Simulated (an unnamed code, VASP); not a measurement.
# One calculation of ZrH, two programs

```
Zr H
1.0
     3.22103    0.00000    0.00000
     0.00000    3.22103    0.00000
     0.00000    0.00000    4.91479
Zr H
2 2
Direct
  0.00000 0.50000 0.00000
  0.50000 0.00000 0.50000
  0.00000 0.00000 0.75000
  0.00000 0.00000 0.25000
```

Change from the starting cell: volume scaled by 0.98, crystal datasets.

Alike in both runs: task electric field gradients; functional PBEsol; k mesh 9 × 9 × 6; occupations fermi-dirac, width 0.02 eV; no spin polarisation.

|  | VASP | unnamed code |
| --- | --- | --- |
| version | VASP 6.6.1 | unnamed code |
| potentials or method | VASP PAW PBE potentials, release 64 (Zr_sv, H), cutoff 520 eV | all-electron PAW with datasets made for the crystal, scalar-relativistic |

```csv
,VASP,unnamed code,unnamed code less VASP
pressure (GPa),-0.2,-0.2,-0.02
"traceless stress, the component that is largest in VASP (GPa)",1.25,1.25,+0.002
size of Vzz on the site where it differs most (V/Å²),83.7,80.5,-3.22
```

VASP's potentials were made for PBE, not for PBEsol. The unnamed code ran all-electron here, and VASP with PAW potentials.

Cost of the runs:

- unnamed code: 17 s of wall time on 1 thread of an Intel Xeon Platinum 8259CL (Skylake/Cascade Lake), started by `dft run input.yaml --threads 1 --pin off --max-ram 4096MiB --backend cpu --events-out ev --progress --plain --runs-dir out`.

Each time is that of a single run on a shared host, so it is rough. A run may also have computed things that aren't shown. The unnamed code was a development build. These times show the scale of the cost.
